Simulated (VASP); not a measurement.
# Re (P6_3/mmc) in VASP: notebook

Runs on Re. Level: PBEsol. Tasks: single point.

Everything below comes from runs of VASP 6.6.1. Logs are shortened: lines on timing, memory, paths and dates and some standing lists are left out, and cuts for length are marked.

## (1) The cell of the first run

It takes space group P6_3/mmc (No. 194, hexagonal). Conventional cell: a = 2.761 Å, b = 2.761 Å, c = 4.456 Å, α = 90.00°, β = 90.00°, γ = 120.00°. Within 3.6 Å of Re (site symmetry -6m2) lie 12 Re at 2.74 to 2.76 Å.

## (2) Single point, PBEsol

Input file INCAR:

```
SYSTEM = Re
ALGO     = Normal         ! electronic algorithm
EDIFF    = 1E-6           ! SCF threshold, eV
ENCUT    = 600            ! plane-wave cutoff, eV
GGA      = PS             ! functional
GGA_COMPAT= .False.      
ISIF     = 2              ! what is computed and relaxed
ISMEAR   = 0              ! smearing method
LASPH    = .True.         ! aspherical terms in the spheres
LCHARG   = .False.        ! write CHGCAR
LREAL    = .False.        ! projectors in reciprocal space
LWAVE    = .False.        ! write WAVECAR
NBANDS   = 14             ! bands
NELM     = 120            ! most SCF steps
PREC     = Accurate       ! precision mode
SIGMA    = 0.1            ! smearing width, eV
```

Input file KPOINTS:

```
k-points
0
Gamma
  9 9 4
  0 0 0
```

Input file POSCAR:

```
Re
1.0
    2.7610000000      0.0000000000      0.0000000000
   -1.3805000000      2.3910961398      0.0000000000
    0.0000000000      0.0000000000      4.4560000000
Re
2
Direct
    0.3333333333      0.6666666667      0.2500000000
    0.6666666667      0.3333333333      0.7500000000
```

Potentials or basis: VASP PAW PBE potentials, release 64 (Re).

On the command line:

```
$ cat potpaw_PBE.64/Re/POTCAR > POTCAR
$ mpirun -np 1 vasp_std > vasp.out
```

OUTCAR:

```text
SYSTEM = Re
   EDIFF = 1E-6
   ENCUT = 600
   GGA = PS
   ISIF = 2
   ISMEAR = 0
   LASPH = .True.
   LREAL = .False.
   NELM = 120
   PREC = Accurate

 ion  position               nearest neighbor table
   1  0.333  0.667  0.250-   2 2.74   2 2.74   2 2.74   2 2.74   2 2.74   2 2.74
   2  0.667  0.333  0.750-   1 2.74   1 2.74   1 2.74   1 2.74   1 2.74   1 2.74

  LATTYP: Found a hexagonal cell.
 ALAT       =     2.7610000000
 C/A-ratio  =     1.6139080043

  Lattice vectors:

 A1 = (   2.7610000000,   0.0000000000,   0.0000000000)
 A2 = (  -1.3805000000,   2.3910961398,   0.0000000000)
 A3 = (   0.0000000000,   0.0000000000,   4.4560000000)

Analysis of symmetry for initial positions (statically):
=====================================================================
 Subroutine PRICEL returns:
 Original cell was already a primitive cell.

 Routine SETGRP: Setting up the symmetry group for a
 hexagonal supercell.

 Subroutine GETGRP returns: Found 24 space group operations
 (whereof 12 operations were pure point group operations)
 out of a pool of 24 trial point group operations.

The static configuration has the point symmetry D_3d.
 The point group associated with its full space group is D_6h.

Analysis of symmetry for dynamics (positions and initial velocities):
=====================================================================
 Subroutine PRICEL returns:
 Original cell was already a primitive cell.

 Routine SETGRP: Setting up the symmetry group for a
 hexagonal supercell.

 Subroutine GETGRP returns: Found 24 space group operations
 (whereof 12 operations were pure point group operations)
 out of a pool of 24 trial point group operations.

The dynamic configuration has the point symmetry D_3d.
 The point group associated with its full space group is D_6h.

 Subroutine INISYM returns: Found 24 space group operations
 (whereof 12 operations are pure point group operations),
 and found     1 'primitive' translations

----------------------------------------------------------------------------------------

                                     Primitive cell

  volume of cell :      29.4177

  direct lattice vectors                    reciprocal lattice vectors
     2.761000000  0.000000000  0.000000000     0.362187613  0.209109116  0.000000000
    -1.380500000  2.391096140  0.000000000     0.000000000  0.418218232  0.000000000
     0.000000000  0.000000000  4.456000000     0.000000000  0.000000000  0.224416517

  length of vectors
     2.761000000  2.761000000  4.456000000     0.418218232  0.418218232  0.224416517

  position of ions in fractional coordinates (direct lattice)
     0.333333333  0.666666667  0.250000000
     0.666666667  0.333333333  0.750000000

  ion indices of the primitive-cell ions
   primitive index   ion index
                 1           1
                 2           2

----------------------------------------------------------------------------------------

 KPOINTS: k-points

Automatic generation of k-mesh.
 Grid dimensions read from file:
 generate k-points for:    9    9    4

 Generating k-lattice:

  Cartesian coordinates                     Fractional coordinates (reciprocal lattice)
     0.040243068  0.023234346  0.000000000     0.111111111  0.000000000  0.000000000
     0.000000000  0.046468692  0.000000000     0.000000000  0.111111111  0.000000000
     0.000000000  0.000000000  0.056104129     0.000000000  0.000000000  0.250000000

  Length of vectors
     0.046468692  0.046468692  0.056104129

  Shift w.r.t. Gamma in fractional coordinates (k-lattice)
     0.000000000  0.000000000  0.000000000

 Subroutine IBZKPT returns following result:
 ===========================================

 Found     36 irreducible k-points:

 Following reciprocal coordinates:
            Coordinates               Weight
  0.000000  0.000000  0.000000      1.000000
  0.111111 -0.000000  0.000000      6.000000
  0.222222 -0.000000  0.000000      6.000000
  0.333333 -0.000000  0.000000      6.000000
  0.444444 -0.000000  0.000000      6.000000
  0.111111  0.111111  0.000000      6.000000
[... 16 lines left out ...]
  0.333333  0.222222  0.250000     24.000000
  0.333333  0.333333  0.250000      4.000000
 [... further k-points ...]
   k-points           NKPTS =     36   k-points in BZ     NKDIM =     36   number of bands    NBANDS=     14
   number of dos      NEDOS =    301   number of ions     NIONS =      2
   total plane-waves  NPLWV =  20736
   dimension x,y,z NGX =    24 NGY =   24 NGZ =   36
   dimension x,y,z NGXF=    48 NGYF=   48 NGZF=   72
   ions per type =               2
   NGX,Y,Z   is equivalent  to a cutoff of  14.45, 14.45, 13.43 a.u.
   NGXF,Y,Z  is equivalent  to a cutoff of  28.90, 28.90, 26.86 a.u.
 SYSTEM =  Re
   PREC   = accura    normal or accurate (medium, high low for compatibility)
   ISTART =      0    job   : 0-new  1-cont  2-samecut
   ICHARG =      2    charge: 1-file 2-atom 10-const
   ISPIN  =      1    spin polarized calculation?
   LNONCOLLINEAR =      F non collinear calculations
   LSORBIT =      F    spin-orbit coupling
   LASPH  =      T    aspherical Exc in radial PAW
   ENCUT  =  600.0 eV  44.10 Ry    6.64 a.u.   5.51  5.51  8.90*2*pi/ulx,y,z
   NELM   =    120;   NELMIN=  2; NELMDL= -5     # of ELM steps
   EDIFF  = 0.1E-05   stopping-criterion for ELM
   LREAL  =      F    real-space projection
   EDIFFG = 0.1E-04   stopping-criterion for IOM
   NSW    =      0    number of steps for IOM
   IBRION =     -1    ionic relax: 0-MD 1-quasi-New 2-CG
   NFREE  =      0    steps in history (QN), initial steepest desc. (CG)
   ISIF   =      2    stress and relaxation
   ISYM   =      2    0-nonsym 1-usesym 2-fastsym
   POTIM  = 0.5000    time-step for ionic-motion
   TEBEG  =    0.0;   TEEND  =   0.0 temperature during run
   PSTRESS=    0.0 pullay stress
   NELECT =      14.0000    total number of electrons
   NUPDOWN=      -1.0000    fix difference up-down
   EMIN   =  10.00;   EMAX   =-10.00  energy-range for DOS
   EFERMI =   0.00;   METHOD = LEGACY
   ISMEAR =     0;   SIGMA  =   0.10  broadening in eV -4-tet -1-fermi 0-gaus
   EFERMI_NEDOS =   21; number of points for ismear=-14 and -15
   IALGO  =     38    algorithm
   IMIX   =      4    mixing-type and parameters
     AMIX     =   0.40;   BMIX     =  1.00
     AMIX_MAG =   1.60;   BMIX_MAG =  1.00
  volume/ion in A,a.u.               =      14.71        99.26
  Fermi-wavevector in a.u.,A,eV,Ry     =   1.278148  2.415350 22.227341  1.633663
  Thomas-Fermi vector in A             =   2.410708
   LORBIT       =      0    0 simple, 1 ext, 2 COOP (PROOUT), +10 PAW based schemes
   GGA     = PS    functional components
   LHFCALC =     F    Hartree Fock is set to
   AEXX    =    0.0000 exact exchange contribution
   IVDW    =     0    specifies the selected vdW correction
   LEPSILON=     F    determine dielectric tensor
   LRPA    =     F    only Hartree local field effects (RPA)
 non-spin polarized calculation
 Gauss-broadening in eV      SIGMA  =   0.10
  energy-cutoff  :      600.00
  volume of cell :       29.42
 maximum number of plane-waves:      1014
 NGX is ok and might be reduce to    24

 number of electron      14.0000000 magnetization

 Free energy of the ion-electron system (eV)
  ---------------------------------------------------
  ext. energy  EPLUGINS =         0.00000000
  ---------------------------------------------------
  free energy    TOTEN  =       -26.73487056 eV

  energy without entropy =      -26.72655776  energy(sigma->0) =      -26.73071416

 E-fermi :   7.7468     XC(G=0): -13.8196

 val. band max:        7.7246419093   @ k =   0.1111   0.1111   0.0000
 cond. band min:       7.7757434063   @ k =   0.1111  -0.0000   0.0000
 fundamental gap:      0.0511014969
 Fermi energy:         7.7468468453

 k-point     1 :       0.0000    0.0000    0.0000
  band No.  band energies     occupation
      1      -2.1799      2.00000
      2       1.0792      2.00000
      3       6.1382      2.00000
      4       6.1382      2.00000
      5       6.1505      2.00000
      6       6.9806      2.00000
      7       6.9806      2.00000
      8       7.9103      0.02080
      9       7.9103      0.02080
     10       8.3418      0.00000
     11      11.1018      0.00000
     12      11.1018      0.00000
     13      17.7355      0.00000
     14      21.8855      0.00000

 k-point     2 :       0.1111   -0.0000    0.0000
  band No.  band energies     occupation
      1      -1.6824      2.00000
      2       1.5370      2.00000
      3       5.3441      2.00000
      4       6.5872      2.00000
      5       6.5995      2.00000
      6       6.7342      2.00000
      7       6.8808      2.00000
      8       7.4157      2.00000
      9       7.5484      1.99500
     10       7.7757      0.68279
     11      11.3406      0.00000
     12      12.8837      0.00000
     13      17.6874      0.00000
     14      22.9548      0.00000

 k-point     3 :       0.2222   -0.0000    0.0000
  band No.  band energies     occupation
      1      -0.3767      2.00000
      2       2.4070      2.00000
      3       4.6911      2.00000
      4       4.7867      2.00000
      5       5.9960      2.00000
      6       6.8274      2.00000
      7       7.2271      2.00000
      8       7.9144      0.01781
      9       7.9552      0.00321
     10       8.6394      0.00000
     11      11.7387      0.00000
     12      15.6403      0.00000
     13      17.3293      0.00000
     14      23.6286      0.00000
[... 324 lines left out ...]
 k-point    23 :       0.3333    0.2222    0.2500
  band No.  band energies     occupation
      1       2.2890      2.00000
      2       3.3426      2.00000
      3       3.5134      2.00000
      4       4.2223      2.00000
      5       5.3232      2.00000
      6       6.2200      2.00000
      7       7.4194      2.00000
      8       9.6369      0.00000
      9      10.5009      0.00000
     10      11.9842      0.00000
     11      14.4141      0.00000
     12      15.5903      0.00000
     13      18.2315      0.00000
     14      18.7467      0.00000

 k-point    24 :       0.3333    0.3333    0.2500
  band No.  band energies     occupation
      1       2.9859      2.00000
      2       3.4124      2.00000
      3       3.4124      2.00000
      4       4.3593      2.00000
      5       5.5631      2.00000
      6       5.5631      2.00000
      7       7.5656      1.98961
      8       9.5558      0.00000
      9      11.0228      0.00000
     10      11.0228      0.00000
     11      15.1210      0.00000
     12      15.1210      0.00000
     13      17.9685      0.00000
     14      20.9151      0.00000

 [... further k-points ...]

------------------------ aborting loop because EDIFF is reached ----------------------------------------

  FORCE on cell =-STRESS in cart. coord.  units (eV):
  Direction    XX          YY          ZZ          XY          YZ          ZX
  --------------------------------------------------------------------------------------
  -------------------------------------------------------------------------------------
  Total       -0.7424515     -0.7424515     -0.7842750      0.0000000     -0.0000000     -0.0000000
  in kB      -40.4361733    -40.4361733    -42.7140061      0.0000000     -0.0000000     -0.0000000
  external PRESSURE =     -41.1954509 kB  Pullay stress =       0.0000000 kB

 VOLUME and BASIS-vectors are now :
 -----------------------------------------------------------------------------
  energy-cutoff  :      600.00
  volume of cell :       29.42
      direct lattice vectors                 reciprocal lattice vectors
     2.761000000  0.000000000  0.000000000     0.362187613  0.209109116  0.000000000
    -1.380500000  2.391096140  0.000000000     0.000000000  0.418218232  0.000000000
     0.000000000  0.000000000  4.456000000     0.000000000  0.000000000  0.224416517

 POSITION                                       TOTAL-FORCE (eV/Angst)
 -----------------------------------------------------------------------------------
     -0.00000      1.59406      1.11400        -0.000000     -0.000000      0.000000
      1.38050      0.79703      3.34200         0.000000      0.000000      0.000000
 -----------------------------------------------------------------------------------
    total drift:                               -0.000000      0.000000     -0.000000

  FREE ENERGIE OF THE ION-ELECTRON SYSTEM (eV)
  ---------------------------------------------------
  free  energy   TOTEN  =       -26.7348705626 eV

  energy  without entropy=      -26.7265577622  energy(sigma->0) =      -26.73071416
```

Run time: 22 s. Hardware: 1 thread of Intel Xeon 8259CL, shared host; peak memory 0.16 GiB.

What came out:

```
Free energy            : -26.7349 eV
Pressure               : -4.1 GPa
Band gap on the k mesh : zero (bands 7 and 8 overlap by 2.84 eV)
```

Caveat: the cell stands under tension; the PAW data sets were made with another functional, which shifts forces and pressure a little; spin-orbit coupling is left out, which moves the levels of the heavy elements.

## (3) Single point, PBEsol

This run uses another cell than the first one, of 14.55 Å³/atom.

Input file INCAR:

```
SYSTEM = Re
  PREC = Accurate
  ENCUT = 600
  EDIFF = 1E-6
  ISMEAR = 0
  SIGMA = 0.1
  LREAL = .FALSE.
  LASPH = .TRUE.
  NELM = 120
  ALGO = Normal
  ISIF = 2
  LWAVE = .FALSE.
  LCHARG = .FALSE.
  GGA = PS
  NBANDS = 14
  GGA_COMPAT = .FALSE.
```

Input file KPOINTS:

```
regular mesh
0
G
  18 18 10
  0 0 0
```

Input file POSCAR:

```
Re
1.0
    2.7503792659      0.0000000000      0.0000000000
   -1.3751896329      2.3818983143      0.0000000000
    0.0000000000      0.0000000000      4.4431562520
Re
2
Direct
    0.3333333333      0.6666666667      0.2500000000
    0.6666666667      0.3333333333      0.7500000000
```

Potentials or basis: VASP PAW PBE potentials, release 64 (Re).

On the command line:

```
$ cat potpaw_PBE.64/Re/POTCAR > POTCAR
$ mpirun -np 1 vasp_std > vasp.out
```

Run time: 1.9 min. Hardware: 1 thread of Intel Xeon 8259CL, shared host; peak memory 0.23 GiB.

The run converged. Its results:

| Quantity | Value |
| --- | --- |
| Free energy | -26.7421 eV |
| Pressure | 0.1 GPa |
| Band gap on the k mesh | zero (bands 7 and 8 overlap by 3.23 eV) |

Stress tensor (GPa, compression positive):
```
0.16 0.00 0.00
0.00 0.16 0.00
0.00 0.00 0.04
```

Levels at points of the mesh, in eV from the Fermi level:
```tsv
k point	band 5	band 6	band 7	band 8	band 9	band 10
(0.00, 0.00, 0.00)	-1.60	-0.74	-0.74	0.21	0.21	0.65
(0.50, 0.00, 0.00)	-1.73	-1.38	-0.60	4.06	4.47	4.61
(0.00, 0.00, 0.50)	-1.73	-1.73	-1.73	-1.73	2.61	2.61
(0.50, 0.00, 0.50)	0.41	0.41	0.96	0.96	4.38	4.38
```

Caveat: the PAW data sets were made with another functional, which shifts forces and pressure a little; spin-orbit coupling is left out, which moves the levels of the heavy elements.

The gap in the log of VASP goes by the Fermi energy; the results here count the filled bands.